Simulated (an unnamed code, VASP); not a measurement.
## TaS2: VASP beside the unnamed code

File INCAR:

```
PREC = Accurate
ENCUT = 400
EDIFF = 1E-6
ISMEAR = 0
SIGMA = 0.04
LREAL = F
LASPH = T
NELM = 120
ALGO = Normal
ISIF = 2
LWAVE = F
LCHARG = T
LDIPOL = T
IDIPOL = 3
DIPOL = 0.5 0.5 0.357
GGA = PE
IVDW = 13
LELF = T
LVHAR = T
LVACPOTAV = T
NBANDS = 18
GGA_COMPAT = F
NELMDL = -8
```

File KPOINTS:

```
Automatic mesh
0
Gamma
  12 12 1
```

File POSCAR:

```
TaS2
1.0
    3.3061144811      0.0000000000      0.0000000000
   -1.6530572405      2.8631791284      0.0000000000
    0.0000000000      0.0000000000     25.9200000000
S Ta
2 1
Direct
    0.6666666667      0.3333333333      0.2960710724
    0.6666666667      0.3333333333      0.4170842402
    0.3333333333      0.6666666667      0.3565766894
```

Input for the unnamed code:

```yaml
crystal:
  lattice:
    - [3.3061144811, 0.0, 0.0]
    - [-1.6530572405, 2.8631791284, 0.0]
    - [0.0, 0.0, 25.92]
  atoms:
    - { symbol: S, position: [0.6666666667, 0.3333333333, 0.2960710724] }
    - { symbol: Ta, position: [0.3333333333, 0.6666666667, 0.3565766894] }
    - { symbol: S, position: [0.6666666667, 0.3333333333, 0.4170842402] }
basis:
  ecutwfc: 420
kpoints:
  mp_grid: { grid: [12, 12, 1] }
hamiltonian:
  xc: pbe
  dispersion: d4
scf:
  occupations: { method: gaussian, width: 0.04 }
  n_extra_bands: 7
  max_iter: 160
output:
  forces: true
  eigenvalues: true
  write_density: true
  write_potential: true
  elf: true
  volumetric_format: npy
efield:
  axis: 3
  dipole_correction: true
```

Alike in both runs: task single point; functional PBE; dispersion D4; k mesh 12 × 12 × 1; occupations gaussian, width 0.04 eV; no spin polarisation.

```csv
,VASP,unnamed code
version,VASP 6.6.1,unnamed code
potentials or method,"VASP PAW PBE potentials, release 64 (S, Ta_pv), cutoff 400 eV","scalar-relativistic, plane waves, PAW"
valence electrons in the cell,23,25
```

The unnamed code gave:

* gap on the k mesh at the Fermi level (eV): none
* rms of the force components (eV/Å): 0.005

Question: What did VASP give for the same quantities?

Answer: gap on the k mesh at the Fermi level (eV): none; rms of the force components (eV/Å): 0.007.

A gap of «none» marks a metal or a gap that the smearing closes. VASP's potentials hold 23 valence electrons a cell and the unnamed code's 25, so a difference there can come from the potentials and not from the codes. The unnamed code's warnings: xc potential rough in thin density.

Neither program's run includes spin-orbit coupling.

Run times:

|  | VASP | unnamed code |
| --- | --- | --- |
| wall time | not given | 3.4 s |
| run on | 1 core | 2 threads |
| processor | Intel Xeon 6975P-C (Granite Rapids) | Intel Xeon 6975P-C (Granite Rapids) |
| launch command | `mpirun -np 1 vasp_std > vasp.out` | `dft run input.yaml --threads 2 --pin off --max-ram 5120MiB --backend cpu --events-out ev --progress --plain --runs-dir out` |

Each time is that of a single run on a shared host, so it is rough. A time includes anything else that the run computed. The unnamed code was a development build.
